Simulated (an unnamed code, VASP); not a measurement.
# Ir in VASP and in the unnamed code

```
Ir
1.0
     2.73803    0.00000    0.00000
    -1.36901    2.37120    0.00000
     0.00000    0.00000   24.94240
Ir
5
Cartesian
  2.0535 0.3952 8.0526
  -0.6845 1.9760 10.2413
  0.6845 1.1856 12.4712
  2.0535 0.3952 14.7011
  -0.6845 1.9760 16.8898
```

Alike in both runs: functional PBE; k mesh 15 × 15 × 1; occupations fermi-dirac, width 0.1 eV; no spin polarisation.

The unnamed code relaxed the structure, and its values are those at the end. VASP's run is a single point on that final structure, the one shown.

|  | VASP | unnamed code |
| --- | --- | --- |
| version | VASP 6.6.1 | unnamed code |
| potentials or method | VASP PAW PBE potentials, release 64 (Ir), cutoff 520 eV | all-electron LAPW, scalar-relativistic |

|  | VASP | unnamed code | unnamed code less VASP |
| --- | --- | --- | --- |
| rms of the force components (eV/Å) | 0.009 | 0.002 | -0.0074 |

The unnamed code ran all-electron here, and VASP with PAW potentials.

Spin-orbit coupling is off throughout.

Run times:

- unnamed code: 91 s of wall time on 2 threads of an AMD EPYC 9R45 (Zen 5), started by `dft run input.yaml --threads 2 --pin off --max-ram 4096MiB --backend cpu --events-out ev --progress --plain --runs-dir out`.

Each run was timed once on a shared host, so it is rough. The unnamed code's time covers its whole relaxation, of 2 steps. The unnamed code was a development build. These times show the scale of the cost.
